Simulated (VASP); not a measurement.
# MoS2 in VASP: single point with HSE06

Aim: the single point of MoS2 with HSE06.

All numbers are computed with VASP 6.6.1; they aren't measurements. Logs are shortened: lines on timing, memory, paths and dates and some standing lists are left out, and cuts for length are marked.

## Step 1: The cell of the first run

The cell holds a slab with vacuum, 3 atoms: a = 3.205 Å, b = 3.205 Å, c = 24.520 Å, α = 90.00°, β = 90.00°, γ = 120.00°.

## Step 2: Single point, HSE06

The input, POSCAR:

```
MoS2
1.0
    3.2045863278      0.0000000000      0.0000000000
   -1.6022931639      2.7752531685      0.0000000000
    0.0000000000      0.0000000000     24.5200000000
S Mo
2 1
Direct
    0.6666666667      0.3333333333      0.3082554543
    0.6666666667      0.3333333333      0.4343359516
    0.3333333333      0.6666666667      0.3712788929
```

The input, INCAR.step1:

```
ALGO     = Normal         # electronic algorithm
DIPOL    = 0.5 0.5 0.371
EDIFF    = 1E-5           # SCF threshold, eV
ENCUT    = 400            # plane-wave cutoff, eV
GGA      = PE             # functional
GGA_COMPAT= F            
IDIPOL   = 3            
ISIF     = 2              # what is computed and relaxed
ISMEAR   = 0              # smearing method
LASPH    = T              # aspherical terms in the spheres
LCHARG   = F              # write CHGCAR
LDIPOL   = T            
LREAL    = F              # projectors in reciprocal space
LWAVE    = T              # write WAVECAR
NBANDS   = 20             # bands
NELM     = 120            # most SCF steps
NELMDL   = -8           
PREC     = Accurate       # precision mode
SIGMA    = 0.04           # smearing width, eV
```

The input, INCAR.step2:

```
ALGO     = Normal         # electronic algorithm
DIPOL    = 0.5 0.5 0.371
EDIFF    = 1E-6           # SCF threshold, eV
ENCUT    = 400            # plane-wave cutoff, eV
GGA      = PE             # functional
GGA_COMPAT= F            
HFSCREEN = 0.2079         # screening, 1/A
IDIPOL   = 3            
ISIF     = 2              # what is computed and relaxed
ISMEAR   = 0              # smearing method
ISTART   = 1            
LASPH    = T              # aspherical terms in the spheres
LCHARG   = F              # write CHGCAR
LDIPOL   = T            
LHFCALC  = T              # exact exchange
LREAL    = F              # projectors in reciprocal space
LWAVE    = F              # write WAVECAR
NBANDS   = 20             # bands
NELM     = 120            # most SCF steps
PREC     = Accurate       # precision mode
PRECFOCK = Normal       
SIGMA    = 0.04           # smearing width, eV
```

The input, KPOINTS:

```
k-points
0
Gamma
  6 6 1
```

Potentials or basis: VASP PAW PBE potentials, release 64 (S, Mo_sv).

Command:

```bash
$ cat potpaw_PBE.64/S/POTCAR potpaw_PBE.64/Mo_sv/POTCAR > POTCAR
$ cp INCAR.step1 INCAR
$ mpirun -np 1 vasp_std > vasp.out
$ cp INCAR.step2 INCAR
$ mpirun -np 1 vasp_std > vasp.out
```

OUTCAR:

```text
EDIFF = 1E-6
   ENCUT = 400
   GGA = PE
   HFSCREEN = 0.2079
   ISIF = 2
   ISMEAR = 0
   ISTART = 1
   LASPH = T
   LHFCALC = T
   LREAL = F
   NELM = 120
   PREC = Accurate
   PRECFOCK = Normal

 ion  position               nearest neighbor table
   1  0.667  0.333  0.308-   3 2.41   3 2.41   3 2.41
   2  0.667  0.333  0.434-   3 2.41   3 2.41   3 2.41
   3  0.333  0.667  0.371-   1 2.41   1 2.41   1 2.41   2 2.41   2 2.41   2 2.41

  LATTYP: Found a hexagonal cell.
 ALAT       =     3.2045863278
 C/A-ratio  =     7.6515336121

  Lattice vectors:

 A1 = (   3.2045863278,   0.0000000000,   0.0000000000)
 A2 = (  -1.6022931639,   2.7752531685,   0.0000000000)
 A3 = (   0.0000000000,   0.0000000000,  24.5200000000)

Analysis of symmetry for initial positions (statically):
=====================================================================
 Subroutine PRICEL returns:
 Original cell was already a primitive cell.

 Routine SETGRP: Setting up the symmetry group for a
 hexagonal supercell.

 Subroutine GETGRP returns: Found  6 space group operations
 (whereof  6 operations were pure point group operations)
 out of a pool of 24 trial point group operations.

The static configuration has the point symmetry C_3v.

Analysis of symmetry for dynamics (positions and initial velocities):
=====================================================================
 Subroutine PRICEL returns:
 Original cell was already a primitive cell.

 Routine SETGRP: Setting up the symmetry group for a
 hexagonal supercell.

 Subroutine GETGRP returns: Found  6 space group operations
 (whereof  6 operations were pure point group operations)
 out of a pool of 24 trial point group operations.

The dynamic configuration has the point symmetry C_3v.

 Subroutine INISYM returns: Found  6 space group operations
 (whereof  6 operations are pure point group operations),
 and found     1 'primitive' translations

----------------------------------------------------------------------------------------

                                     Primitive cell

  volume of cell :     218.0696

  direct lattice vectors                    reciprocal lattice vectors
     3.204586328  0.000000000  0.000000000     0.312052757  0.180163744  0.000000000
    -1.602293164  2.775253168  0.000000000     0.000000000  0.360327487  0.000000000
     0.000000000  0.000000000 24.520000000     0.000000000  0.000000000  0.040783034

  length of vectors
     3.204586328  3.204586328 24.520000000     0.360327487  0.360327487  0.040783034

[... 80 lines left out ...]
   EFERMI_NEDOS =   21; number of points for ismear=-14 and -15
   IALGO  =     38    algorithm
   IMIX   =      1    mixing-type and parameters
     AMIX     =   0.40;   BMIX     =  1.00
     AMIX_MAG =   1.60;   BMIX_MAG =  1.00
  volume/ion in A,a.u.               =      72.69       490.54
  Fermi-wavevector in a.u.,A,eV,Ry     =   0.805751  1.522649  8.833377  0.649235
  Thomas-Fermi vector in A             =   1.914055
   LORBIT       =      0    0 simple, 1 ext, 2 COOP (PROOUT), +10 PAW based schemes
   GGA     = PE    functional components
   LHFCALC =     T    Hartree Fock is set to
   PRECFOCK=normal    Normal, Fast or Accurate (Low or Medium for compatibility)
   ENCUT4O =  -1.0   cutoff for four orbital integrals eV
   NKREDX  =     1    reduce k-point grid by
   NKREDY  =     1    reduce k-point grid by
   NKREDZ  =     1    reduce k-point grid by
   AEXX    =    0.2500 exact exchange contribution
   HFSCREEN=    0.2079 screening length (either q_TF or 0.3 A-1)
   HFSCREENC=   0.2079 screening length for correlation (either q_TF or 0.3 A-1)
   ENCUTFOCK=  -1.0 apply spherical cutoff to Coloumb kernel
   IVDW    =     0    specifies the selected vdW correction
   LEPSILON=     F    determine dielectric tensor
   LRPA    =     F    only Hartree local field effects (RPA)
 non-spin polarized calculation
 Gauss-broadening in eV      SIGMA  =   0.04
  energy-cutoff  :      400.00
  volume of cell :      218.07
 maximum number of plane-waves:      4004
 NGX is ok and might be reduce to    24
  NGX = 16; NGY = 16; NGZ =126

 dipolmoment           0.000000      0.000000     -0.000001 electrons x Angstroem

 number of electron      26.0000002 magnetization

 dipolmoment           0.000000      0.000000      0.000004 electrons x Angstroem

 Free energy of the ion-electron system (eV)
  ---------------------------------------------------
  ext. energy  EPLUGINS =         0.00000000
  ---------------------------------------------------
  free energy    TOTEN  =       -26.14428999 eV

  energy without entropy =      -26.14428999  energy(sigma->0) =      -26.14428999

 E-fermi :  -2.9943     XC(G=0):  -2.5447

 val. band max:       -3.1613257429   @ k =   0.0000   0.0000   0.0000
 cond. band min:      -1.2120923380   @ k =   0.3333   0.3333   0.0000
 fundamental gap:      1.9492334049
 Fermi energy:        -2.9943329263

 k-point     1 :       0.0000    0.0000    0.0000
  band No.  band energies     occupation
      1     -68.1350      2.00000
      2     -40.8448      2.00000
      3     -40.6299      2.00000
      4     -40.6299      2.00000
      5     -18.8794      2.00000
      6     -17.3888      2.00000
[... 150 lines left out ...]
     19       5.3771      0.00000
     20       7.2666      0.00000

------------------------ aborting loop because EDIFF is reached ----------------------------------------

 vacuum level on the upper side and lower side of the slab       (xc-potential included)         0.000         0.000

  FORCE on cell =-STRESS in cart. coord.  units (eV):
  Direction    XX          YY          ZZ          XY          YZ          ZX
  --------------------------------------------------------------------------------------
  -------------------------------------------------------------------------------------
  Total       -2.1246625     -2.1246625     -1.1493531      0.0000000      0.0000000     -0.0000000
  in kB      -15.6100932    -15.6100932     -8.4444038      0.0000000      0.0000000     -0.0000000
  external PRESSURE =     -13.2215300 kB  Pullay stress =       0.0000000 kB

 VOLUME and BASIS-vectors are now :
 -----------------------------------------------------------------------------
  energy-cutoff  :      400.00
  volume of cell :      218.07
      direct lattice vectors                 reciprocal lattice vectors
     3.204586328  0.000000000  0.000000000     0.312052757  0.180163744  0.000000000
    -1.602293164  2.775253168  0.000000000     0.000000000  0.360327487  0.000000000
     0.000000000  0.000000000 24.520000000     0.000000000  0.000000000  0.040783034

 POSITION                                       TOTAL-FORCE (eV/Angst)
 -----------------------------------------------------------------------------------
      1.60229      0.92508      7.55842        -0.000000     -0.000000      0.325434
      1.60229      0.92508     10.64992         0.000000     -0.000000     -0.338757
     -0.00000      1.85017      9.10376         0.000000      0.000000      0.013324
 -----------------------------------------------------------------------------------
    total drift:                               -0.000000      0.000000      0.000692

  FREE ENERGIE OF THE ION-ELECTRON SYSTEM (eV)
  ---------------------------------------------------
  free  energy   TOTEN  =       -26.1442899867 eV

  energy  without entropy=      -26.1442899867  energy(sigma->0) =      -26.14428999

 vacuum level on the upper side and lower side of the slab         3.143         3.143
```

OUTCAR.step1:

```text
EDIFF = 1E-5
   ENCUT = 400
   GGA = PE
   ISIF = 2
   ISMEAR = 0
   LASPH = T
   LREAL = F
[... 374 lines left out ...]
      1.60229      0.92508     10.64992        -0.000000      0.000000      0.185395
     -0.00000      1.85017      9.10376         0.000000      0.000000      0.012533
 -----------------------------------------------------------------------------------
    total drift:                                0.000000      0.000000      0.000802

  FREE ENERGIE OF THE ION-ELECTRON SYSTEM (eV)
  ---------------------------------------------------
  free  energy   TOTEN  =       -21.8427433907 eV

  energy  without entropy=      -21.8427433907  energy(sigma->0) =      -21.84274339

 vacuum level on the upper side and lower side of the slab         3.130         3.131
```

OSZICAR.step1:

```text
N       E                     dE             d eps       ncg     rms          rms(c)
DAV:   1     0.124178996627E+03    0.12418E+03   -0.12154E+04   392   0.818E+02
DAV:   2    -0.139592275274E+02   -0.13814E+03   -0.13635E+03   392   0.199E+02
DAV:   3    -0.232656143621E+02   -0.93064E+01   -0.92516E+01   372   0.471E+01
[... 15 lines left out ...]
DAV:  19    -0.218426528479E+02   -0.94863E-04   -0.66044E-06   268   0.121E-02    0.352E-03
DAV:  20    -0.218427007696E+02   -0.47922E-04   -0.16526E-06   248   0.655E-03    0.107E-03
DAV:  21    -0.218427228063E+02   -0.22037E-04   -0.10879E-06   256   0.279E-03    0.182E-03
DAV:  22    -0.218427400820E+02   -0.17276E-04   -0.59372E-07   228   0.217E-03    0.675E-04
DAV:  23    -0.218427433907E+02   -0.33087E-05   -0.96387E-08   196   0.939E-04
   1 F= -.21842743E+02 E0= -.21842743E+02  d E =-.271204E-11
```

It took 20 min on 1 thread of AMD EPYC 7R43 (Zen 3), shared host; peak memory 0.38 GiB.

Results:

```
Free energy            : -26.1443 eV
Largest force          : 0.339 eV/Å
Band gap on the k mesh : 1.95 eV (least direct gap 2.03 eV)
```

Forces in eV/Å, atoms in the order of the input:
```
S    0.000  0.000  0.325
S    0.000  0.000 -0.339
Mo   0.000  0.000  0.013
```

Caveat: the PAW data sets were made with another functional, which shifts forces and pressure a little.
